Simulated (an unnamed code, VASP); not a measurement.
**C: VASP beside the unnamed code**

INCAR

```
PREC     = Accurate       # precision mode
ENCUT    = 600            # plane-wave cutoff, eV
EDIFF    = 1E-6           # SCF threshold, eV
ISMEAR   = 0              # smearing method
SIGMA    = 0.1            # smearing width, eV
LREAL    = F              # projectors in reciprocal space
LASPH    = T              # aspherical terms in the spheres
NELM     = 100            # most SCF steps
ALGO     = Normal         # electronic algorithm
ISIF     = 3              # what is computed and relaxed
LWAVE    = F              # write WAVECAR
LCHARG   = F              # write CHGCAR
GGA      = PE             # functional
IBRION   = 2              # ionic algorithm
NSW      = 90             # ionic steps
EDIFFG   = -0.04          # ionic threshold
```

Contents of KPOINTS:

```
Automatic mesh
0
Gamma
  8 6 8
```

The input POSCAR:

```
C
1.0
    2.0930722400      0.0000000000      0.0000000000
    0.0000000000      3.1455266200      0.0000000000
    0.0000000000      0.0000000000      2.0175486700
C
2
Direct
    0.0000000000      0.0000000000      0.6687917700
    0.5000000000      0.5000000000      0.3312082300
```

Input for the unnamed code:

```yaml
crystal:
  lattice:
    - [2.09307224, 0.0, 0.0]
    - [0.0, 3.14552662, 0.0]
    - [0.0, 0.0, 2.01754867]
  atoms:
    - { symbol: C, position: [0.0, 0.0, 0.66879177] }
    - { symbol: C, position: [0.5, 0.5, 0.33120823] }
basis:
  ecutwfc: 420
kpoints:
  mp_grid: { grid: [8, 6, 8] }
hamiltonian:
  xc: pbe
scf:
  occupations: { method: gaussian, width: 0.1 }
  lower_state_search: "off"
output:
  forces: true
  stress: true
  eigenvalues: true
relax:
  adjacent_minimum: "off"
  f_tol: 0.04
  max_steps: 70
  cell: { stress_tol: 0.4 }
```

Alike in both runs: task relaxation of cell and atoms; functional PBE; k mesh 8 × 6 × 8; occupations gaussian, width 0.1 eV; no spin polarisation.

```csv
,VASP,unnamed code
version,VASP 6.6.1,unnamed code
potentials or method,"VASP PAW PBE potentials, release 64 (C), cutoff 600 eV","scalar-relativistic, plane waves, PAW"
valence electrons in the cell,8,8
```

VASP gave:

- gap on the k mesh at the Fermi level, each at its own relaxed structure (eV): none
- relaxed volume (Å³/atom): 5.60
- relaxed cell length with the largest relative difference (Å): 1.933

Problem. What did the unnamed code give for the same quantities?

Solution. gap on the k mesh at the Fermi level, each at its own relaxed structure (eV): none; relaxed volume (Å³/atom): 5.61; relaxed cell length with the largest relative difference (Å): 2.139.

A gap of «none» marks a metal or a gap that the smearing closes. One of these differences is far larger than is usual between the two programs; its cause wasn't traced.

The k mesh is coarse, so the values compare programs but aren't converged. Noted on VASP's run: the volume moved by over 15 %.

Time and hardware:

- unnamed code: 29 s of wall time on 1 thread of an Intel Xeon at 2.5 GHz (Skylake/Cascade Lake), started by `dft run input.yaml --threads 1 --pin off --max-ram 2560MiB --backend cpu --events-out ev --progress --plain --runs-dir out`.

Each time is that of a single run on a shared host, so it is rough. The unnamed code's time covers its whole relaxation, of 15 steps. The unnamed code was a development build.
